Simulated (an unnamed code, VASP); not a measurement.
Two plane-wave programs on GaN

```
CELL_PARAMETERS angstrom
0.00000 2.27424 2.27424
2.27424 0.00000 2.27424
2.27424 2.27424 0.00000
ATOMIC_POSITIONS crystal
Ga 0.00000 0.00000 0.00000
N 0.75000 0.75000 0.75000
```

Alike in both runs: task single point; functional PBE; k mesh 8 × 8 × 8; occupations gaussian, width 0.05 eV; collinear spin.

|  | VASP | unnamed code |
| --- | --- | --- |
| version | VASP 6.6.1 | unnamed code |
| potentials or method | VASP PAW PBE potentials, release 64 (Ga_d, N) | scalar-relativistic, plane waves, PAW |
| plane-wave cutoff (eV) | 600 | 420 |
| valence electrons in the cell | 18 | 18 |

|  | VASP | unnamed code | unnamed code less VASP |
| --- | --- | --- | --- |
| gap on the k mesh at the Fermi level (eV) | 1.55 | 1.54 | -0.006 |
| pressure (GPa) | -0.2 | 0.0 | +0.16 |
| net moment per atom (μB) | 0.00 | 0.00 | 0.000 |

The functional is the same, so the differences come from potentials, cutoffs and numerics.

Time and hardware:

|  | VASP | unnamed code |
| --- | --- | --- |
| wall time | not given | 0.97 s |
| run on | 1 core | 2 threads |
| processor | Intel Xeon 8259CL | Intel Xeon 6975P-C (Granite Rapids) |
| launch command | `mpirun -np 1 vasp_std > vasp.out` | `dft run input.yaml --threads 2 --pin off --max-ram 5120MiB --backend cpu --events-out ev --progress --plain --runs-dir out` |

Each run was timed once on a shared host, so it is rough. A run may also have computed things that aren't shown. The unnamed code was a development build.
